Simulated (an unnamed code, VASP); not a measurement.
## Two plane-wave programs on TiSi2

```
CELL_PARAMETERS angstrom
-1.49188 1.72901 4.24504
1.49188 -1.72901 4.24504
1.49188 1.72901 -4.24504
ATOMIC_POSITIONS crystal
Ti 0.00000 0.00000 0.00000
Si 0.33697 0.33697 0.00000
Si 0.66303 0.66303 0.00000
```

Alike in both runs: task single point; functional LDA; k mesh 18 × 18 × 18; occupations gaussian, width 0.15 eV; no spin polarisation.

|  | VASP | unnamed code |
| --- | --- | --- |
| version | VASP 6.6.1 | unnamed code |
| potentials or method | VASP PAW LDA potentials, release 64 (Ti_sv, Si) | scalar-relativistic, plane waves, PAW |
| plane-wave cutoff (eV) | 520 | 520 |
| valence electrons in the cell | 20 | 20 |

|  | VASP | unnamed code | unnamed code less VASP |
| --- | --- | --- | --- |
| gap on the k mesh at the Fermi level (eV) | none | none | - |
| pressure (GPa) | -9.3 | -9.5 | -0.19 |
| traceless stress, the component that is largest in VASP (GPa) | -0.97 | -0.97 | -0.002 |
| rms of the force components (eV/Å) | 0.145 | 0.142 | -0.0033 |

The unnamed code warns that its potentials were made for another functional, while VASP's fit it. LDA's correlation is that of Perdew and Zunger in VASP and of Perdew and Wang (1992) in the unnamed code. Atom by atom the forces differ by 0.003 eV/Å (rms over components). A gap of «none» marks a metal or a gap that the smearing closes.

Cost of the runs:

|  | VASP | unnamed code |
| --- | --- | --- |
| wall time | not given | 38 s |
| run on | 1 core | 2 threads |
| processor | Intel Xeon 6975P-C (Granite Rapids) | Arm Neoverse N1 |
| launch command | `mpirun -np 1 vasp_std > vasp.out` | `dft run input.yaml --threads 2 --pin off --max-ram 4096MiB --backend cpu --events-out ev --progress --plain --runs-dir out` |

Each time is that of a single run on a host shared with other jobs, which can slow it. A run may also have computed things that aren't shown. The unnamed code was a development build. These times show the scale of the cost.
